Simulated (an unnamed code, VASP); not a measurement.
One calculation of Mn3IrN, two programs

```xyz
5
Lattice="3.8977 0.0000 0.0000 0.0000 3.8977 0.0000 0.0000 0.0000 3.8977" Properties=species:S:1:pos:R:3 pbc="T T T"
Ir    0.0000    0.0000    0.0000
Mn    0.0000    1.9488    1.9488
Mn    1.9488    0.0000    1.9488
Mn    1.9488    1.9488    0.0000
N     1.9488    1.9488    1.9488
```

Alike in both runs: task single point; functional PBE0; k mesh 5 × 5 × 5; occupations fermi-dirac, width 0.0724 eV; collinear spin.

|  | VASP | unnamed code |
| --- | --- | --- |
| version | VASP 6.6.1 | unnamed code |
| potentials or method | VASP PAW PBE potentials, release 64 (Ir, Mn_pv, N) | PAW plane waves |
| plane-wave cutoff (eV) | 520 | 420 |
| valence electrons in the cell | 53 | 67 |

VASP gave:

| Item | Value |
| --- | --- |
| pressure (GPa) | 18.0 |
| net moment per atom (μB) | 2.42 |
| size of the moment on the site where the two differ most (μB) | 3.82 |

Q: Estimate the unnamed code's values.

A: Pressure (GPa): 17.3; net moment per atom (μB): 2.42; size of the moment on the site where the two differ most (μB): 3.38.

Site moments also hang on the region over which each program counts them. VASP's potentials hold 53 valence electrons a cell and the unnamed code's 67, so a difference there can come from the potentials and not from the codes. The unnamed code's warnings: filled band counts differ across k points, stability check not made, stress exchange threshold loose, stress scf threshold loose.

Neither program's run includes spin-orbit coupling.
